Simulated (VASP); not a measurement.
Si3N4:

```xyz
14
Lattice="0.0000 3.8937 3.8937 3.8937 0.0000 3.8937 3.8937 3.8937 0.0000" Properties=species:S:1:pos:R:3 pbc="T T T"
Si    2.9203    2.9203    0.9734
Si    2.9203    0.9734    2.9203
Si    0.9734    2.9203    2.9203
Si    0.9734    0.9734    0.9734
Si    5.8406    5.8406    5.8406
Si    3.8937    3.8937    3.8937
N     2.8624    2.8624    2.8624
N     6.8719    4.8092    4.8092
N     4.8092    4.8092    6.8719
N     4.8092    6.8719    4.8092
N     4.9251    4.9251    2.8624
N     4.9251    2.8624    4.9251
N     6.8719    6.8719    6.8719
N     2.8624    4.9251    4.9251
```

| Quantity | Value |
| --- | --- |
| Program | VASP 6.6.1 |
| Task | relaxation of cell and atoms |
| Functional | r2SCAN |
| Potentials or basis | VASP PAW PBE potentials, release 64 (Si, N) |
| Cutoff | 600 eV |
| k mesh | 4 × 4 × 4 |
| Occupations | gaussian, width 0.1 eV |
| Spin | no spin polarisation |

At the start: pressure -6.6 GPa; volume 8.43 Å³/atom.

Question: How do energy, volume and symmetry change on relaxing?

Answer: Over 6 steps the energy falls by 3.7 meV/atom and the volume is 8.25 Å³/atom (-2.1 %); space group Fd-3m (No. 227, to 0.1 Å) before and after.

The path:
| step | energy change (eV) | largest force (eV/Å) | pressure (GPa) | volume (Å³) |
| --- | --- | --- | --- | --- |
| 1 | 0.0000 | 0.0557 | -6.59 | 118.07 |
| 2 | 0.0561 | 0.2784 | 10.25 | 112.24 |
| 3 | -0.0514 | 0.0741 | -0.12 | 115.64 |
| 4 | -0.0514 | 0.0769 | 0.02 | 115.59 |
| 5 | -0.0513 | 0.0809 | 0.12 | 115.51 |
| 6 | -0.0518 | 0.0024 | 0.06 | 115.55 |

Final structure:
```
Si N
1.0
     0.00000    3.86592    3.86592
     3.86592    0.00000    3.86592
     3.86592    3.86592    0.00000
Si N
6 8
Direct
  0.12500 0.12500 0.62500
  0.12500 0.62500 0.12500
  0.62500 0.12500 0.12500
  0.12500 0.12500 0.12500
  0.75000 0.75000 0.75000
  0.50000 0.50000 0.50000
  0.36760 0.36760 0.36760
  0.35279 0.88240 0.88240
  0.88240 0.88240 0.35279
  0.88240 0.35279 0.88240
  0.36760 0.36760 0.89721
  0.36760 0.89721 0.36760
  0.88240 0.88240 0.88240
  0.89721 0.36760 0.36760
```

Caveat: the PAW data sets were made with another functional, which shifts forces and pressure a little.

Run time: the r2SCAN cell relaxation behind this (14 atoms in its input) took 9.8 min of wall time on one MPI rank of Intel Xeon 6975P-C (Granite Rapids). Command: `mpirun -np 1 vasp_std > vasp.out`. The host was shared with other jobs.
